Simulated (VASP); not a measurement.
A run of VASP 6.6.1:

File INCAR:

```
SYSTEM = MoS2
PREC = Accurate ; ENCUT = 400
EDIFF = 1E-6 ; ISMEAR = -1
SIGMA = 0.02 ; LREAL = .False.
LASPH = .True. ; NELM = 120
ALGO = Normal ; ISIF = 2
LWAVE = .False. ; LCHARG = .False.
LDIPOL = .True. ; IDIPOL = 3
DIPOL = 0.5 0.5 0.294 ; GGA = PE
NBANDS = 20 ; GGA_COMPAT = .False.
NELMDL = -8
```

Contents of KPOINTS:

```
Automatic mesh
0
Gamma
  12 12 1
  0 0 0
```

POSCAR

```
MoS2
1.0
    3.2475473111      0.0000000000      0.0000000000
   -1.6237736555      2.8124584714      0.0000000000
    0.0000000000      0.0000000000     30.5725179208
Mo S
1 2
Direct
    0.3333333333      0.6666666667      0.2943820337
    0.6666666667      0.3333333333      0.3445158228
    0.6666666667      0.3333333333      0.2442482446
```

Potentials or basis: VASP PAW PBE potentials, release 64 (Mo_sv, S).

Command:

```bash
$ cat potpaw_PBE.64/Mo_sv/POTCAR potpaw_PBE.64/S/POTCAR > POTCAR
$ mpirun -np 1 vasp_std > vasp.out
```

Hardware: 1 thread of Intel Xeon 8481C, on a shared host.

Problem. Estimate the wall time of this run.

Solution. Wall time 90 s on 1 thread of Intel Xeon 8481C (shared host), peak memory 0.33 GiB. Counts: scf iterations 25, k points 19.
